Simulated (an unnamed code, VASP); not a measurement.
## Two plane-wave programs on SnO2

Contents of INCAR:

```
PREC = Accurate
ENCUT = 520
EDIFF = 1E-6
ISMEAR = 0
SIGMA = 0.05
LREAL = False
LASPH = True
NELM = 60
ALGO = Normal
ISIF = 2
LWAVE = False
LCHARG = True
GGA = CA
LELF = True
LVHAR = True
NBANDS = 64
```

Contents of KPOINTS:

```
Automatic mesh
0
Gamma
  6 6 6
```

The input POSCAR:

```
SnO2
1.0
    4.5280504045      0.0000000000      0.0000000000
    0.0000000000      5.4825998448      0.0000000000
    0.0000000000      0.0000000000      5.0096899514
Sn O
4 8
Direct
    0.5000000000      0.6673419135      0.7500000000
    0.0000000000      0.8326580865      0.2500000000
    0.5000000000      0.3326580865      0.2500000000
    0.0000000000      0.1673419135      0.7500000000
    0.7309254637      0.6050162923      0.0776916535
    0.2309254637      0.8949837077      0.9223083465
    0.7690745363      0.8949837077      0.5776916535
    0.2690745363      0.6050162923      0.4223083465
    0.7309254637      0.3949837077      0.5776916535
    0.2309254637      0.1050162923      0.4223083465
    0.7690745363      0.1050162923      0.0776916535
    0.2690745363      0.3949837077      0.9223083465
```

Input for the unnamed code:

```yaml
crystal:
  lattice:
    - [4.5280504045, 0.0, 0.0]
    - [0.0, 5.4825998448, 0.0]
    - [0.0, 0.0, 5.0096899514]
  atoms:
    - { symbol: Sn, position: [0.5, 0.6673419135, 0.75] }
    - { symbol: Sn, position: [0.0, 0.8326580865, 0.25] }
    - { symbol: Sn, position: [0.5, 0.3326580865, 0.25] }
    - { symbol: Sn, position: [0.0, 0.1673419135, 0.75] }
    - { symbol: O, position: [0.7309254637, 0.6050162923, 0.0776916535] }
    - { symbol: O, position: [0.2309254637, 0.8949837077, 0.9223083465] }
    - { symbol: O, position: [0.7690745363, 0.8949837077, 0.5776916535] }
    - { symbol: O, position: [0.2690745363, 0.6050162923, 0.4223083465] }
    - { symbol: O, position: [0.7309254637, 0.3949837077, 0.5776916535] }
    - { symbol: O, position: [0.2309254637, 0.1050162923, 0.4223083465] }
    - { symbol: O, position: [0.7690745363, 0.1050162923, 0.0776916535] }
    - { symbol: O, position: [0.2690745363, 0.3949837077, 0.9223083465] }
basis:
  ecutwfc: 520.0
kpoints:
  mp_grid: { grid: [6, 6, 6] }
hamiltonian:
  xc: lda
  pseudopotentials: { kind: paw, paw: { folder: soft_1 } }
scf:
  occupations: { method: gaussian, width: 0.05 }
output:
  forces: true
  stress: true
  eigenvalues: true
  write_density: true
  write_potential: true
  elf: true
  volumetric_format: npy
```

Change from the starting cell: volume 10.364 Å^3 an atom, stretch along b over the lengths across it, relative to the relaxed cell 1.0000.

Alike in both runs: task single point; functional LDA; k mesh 6 × 6 × 6; occupations gaussian, width 0.05 eV; no spin polarisation.

|  | VASP | unnamed code |
| --- | --- | --- |
| version | VASP 6.6.1 | unnamed code |
| potentials or method | VASP PAW LDA potentials, release 64 (Sn_d, O), cutoff 520 eV | scalar-relativistic, plane waves, PAW |
| valence electrons in the cell | 104 | 104 |

The unnamed code gave:

| Property | Result |
| --- | --- |
| gap on the k mesh at the Fermi level (eV) | 2.91 |
| least direct gap on the mesh (eV) | 2.91 |
| rms of the force components (eV/Å) | 0.253 |

**Question.** Which values does VASP return?

**Answer.** gap on the k mesh at the Fermi level (eV): 2.95; least direct gap on the mesh (eV): 2.95; rms of the force components (eV/Å): 0.273.

LDA's correlation is that of Perdew and Zunger in VASP and of Perdew and Wang (1992) in the unnamed code. Atom by atom the forces differ by 0.020 eV/Å (rms over components).

Run times:

- unnamed code: 30 s of wall time on 4 threads of an Arm Neoverse N1, started by `dft run input.yaml --threads 4 --pin off --max-ram 8192MiB --backend cpu --events-out ev --progress --plain --runs-dir out`.

Each time is that of a single run on a host shared with other jobs, which can slow it. A run may also have computed things that aren't shown. The unnamed code was a development build.
